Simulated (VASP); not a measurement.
# Te: single point with revPBE

Crystal: Te.

```
CELL_PARAMETERS angstrom
4.11110 0.00000 0.00000
-2.05555 3.56032 0.00000
0.00000 0.00000 4.40913
ATOMIC_POSITIONS crystal
Te 0.33333 0.66667 0.25000
Te 0.66667 0.33333 0.75000
```

This isn't the form of Te at room conditions, which is trigonal, of chains.

```yaml
Program: VASP 6.6.1
Task: single point
Functional: revPBE
Potentials_or_basis: VASP PAW PBE potentials, release 64 (Te)
Cutoff: 520 eV
k_mesh: 10 × 10 × 8
Occupations: fermi-dirac, width 0.1 eV
Spin: no spin polarisation
Dipole_correction: no
Further_INCAR_settings: ALGO = Normal; EDIFF = 1e-07; NBANDS = 13
```

| Item | Value |
| --- | --- |
| Pressure | -0.2 GPa |
| Band gap on the k mesh | zero (bands 6 and 7 overlap by 1.86 eV) |

Stress tensor (GPa, compression positive):
```
-0.06  0.00  0.00
 0.00 -0.06  0.00
 0.00  0.00 -0.39
```

Levels at points of the mesh, in eV from the Fermi level:
```
           k point  band 3  band 4  band 5  band 6  band 7  band 8  band 9  band 10
(0.00, 0.00, 0.00)   -4.27   -1.86   -1.86    0.82    0.82    3.14    3.25     5.90
(0.50, 0.00, 0.00)   -3.54   -3.23   -2.47   -0.77   -0.58    2.01    3.18     7.51
(0.00, 0.00, 0.50)   -0.74   -0.74   -0.48   -0.48   -0.48   -0.48    6.43     6.43
(0.50, 0.00, 0.50)   -5.26   -5.26   -1.38   -1.38    1.02    1.02    7.20     7.20
```

It took 20 s on 1 thread of Intel(R) Xeon(R) 6975P-C (Granite Rapids), with other jobs on the host, peak memory 0.2 GiB.

Caveat: the PAW data sets were made with another functional, which shifts forces and pressure a little; spin-orbit coupling is left out, which moves the levels of the heavy elements.
